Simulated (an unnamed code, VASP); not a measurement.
TiIn5 in VASP and in the unnamed code

```xyz
6
Lattice="-3.3983 3.3983 3.3939 3.3983 -3.3983 3.3939 3.3983 3.3983 -3.3939" Properties=species:S:1:pos:R:3 pbc="T T T"
Ti    0.0000    0.0000    0.0000
In    1.8983    1.8983    3.3939
In    1.5000    1.5000    0.0000
In   -1.8983    1.8983    3.3939
In    1.8983   -1.8983    3.3939
In    0.0000    0.0000    3.3939
```

Alike in both runs: task single point; functional PBE; k mesh 4 × 4 × 4; occupations gaussian, width 0.1 eV; no spin polarisation.

|  | VASP | unnamed code |
| --- | --- | --- |
| version | VASP 6.6.1 | unnamed code |
| potentials or method | VASP PAW PBE potentials, release 64 (Ti_sv, In_d) | scalar-relativistic, plane waves, PAW |
| plane-wave cutoff (eV) | 520 | 420 |
| valence electrons in the cell | 77 | 77 |

|  | VASP | unnamed code | unnamed code less VASP |
| --- | --- | --- | --- |
| gap on the k mesh at the Fermi level (eV) | none | none | - |
| rms of the force components (eV/Å) | 4.107 | 4.102 | -0.0045 |

Atom by atom the forces differ by 0.005 eV/Å (rms over components). A gap of «none» marks a metal or a gap that the smearing closes.

How long it took:

|  | VASP | unnamed code |
| --- | --- | --- |
| wall time | not given | 3.1 s |
| run on | 1 core | 1 thread |
| processor | AMD EPYC 9R45 (Zen 5) | Intel Xeon 6975P-C (Granite Rapids) |
| launch command | `mpirun -np 1 vasp_std > vasp.out` | `dft run input.yaml --threads 1 --pin off --max-ram 2560MiB --backend cpu --events-out ev --progress --plain --runs-dir out` |

Each time is that of a single run on a host shared with other jobs, which can slow it. A time includes anything else that the run computed. The unnamed code was a development build. These times show the scale of the cost.
